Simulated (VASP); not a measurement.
Ga2SbP3:

```xyz
6
Lattice="2.8405 -6.0096 0.0000 2.8405 6.0096 0.0000 0.0000 0.0000 4.4733" Properties=species:S:1:pos:R:3 pbc="T T T"
Ga    2.8405   -1.8626    2.2366
Ga    2.8405    1.8626    2.2366
Sb    0.0000    0.0000    0.0000
P     2.8405    4.2621    2.2366
P     2.8405   -4.2621    2.2366
P     2.8405    0.0000    0.0000
```

```yaml
Program: VASP 6.6.1
Task: relaxation of cell and atoms
Functional: PBEsol
Potentials_or_basis: VASP PAW PBE potentials, release 64 (Ga_d, Sb, P)
Cutoff: 600 eV
k_mesh: 4 × 4 × 6
Occupations: fermi-dirac, width 0.03 eV
Spin: no spin polarisation
```

At the start: pressure -9.6 GPa; volume 25.45 Å³/atom.

Question: How do energy, volume and symmetry change on relaxing?

Answer: Over 15 steps the energy falls by 243.4 meV/atom and the volume is 20.16 Å³/atom (-20.8 %); space group Cmmm (No. 65, to 0.1 Å) before and after.

The path:
```tsv
step	energy change (eV)	largest force (eV/Å)	pressure (GPa)	volume (Å³)
1	0.0000	0.9587	-9.61	152.72
2	-1.2019	1.2588	1.49	121.40
3	-1.2038	1.2559	0.92	122.28
4	-1.3366	0.6556	0.82	121.53
5	-1.3475	0.8348	0.95	121.23
6	-1.4162	0.4931	-0.78	123.23
7	-1.4267	0.2917	-1.71	124.42
8	-1.4529	0.0821	0.18	120.96
9	-1.4537	0.0837	-0.09	121.43
10	-1.4573	0.0669	0.08	121.10
11	-1.4576	0.0602	0.15	120.96
12	-1.4597	0.0342	-0.08	121.20
13	-1.4599	0.0221	-0.19	121.31
14	-1.4601	0.0058	0.12	120.81
15	-1.4602	0.0079	0.01	120.99
```

Final structure:
```yaml
crystal:
  lattice:
    - [2.62267, -5.84277, 0.00000]
    - [2.62267, 5.84277, 0.00000]
    - [0.00000, 0.00000, 3.94781]
  atoms:
    - { symbol: Ga, position: [0.63933, 0.36067, 0.50000] }
    - { symbol: Ga, position: [0.36067, 0.63933, 0.50000] }
    - { symbol: Sb, position: [0.00000, 0.00000, 0.00000] }
    - { symbol: P, position: [0.15338, 0.84662, 0.50000] }
    - { symbol: P, position: [0.84662, 0.15338, 0.50000] }
    - { symbol: P, position: [0.50000, 0.50000, 0.00000] }
```

Caveat: the volume moved by over 15 % at a fixed basis, so the end points are rough; the PAW data sets were made with another functional, which shifts forces and pressure a little.

The PBEsol cell relaxation behind this (6 atoms in its input) took 13 min on one MPI rank of Intel Xeon 6975P-C (Granite Rapids). Command: `mpirun -np 1 vasp_std > vasp.out`. The host was shared, so the time is rough.
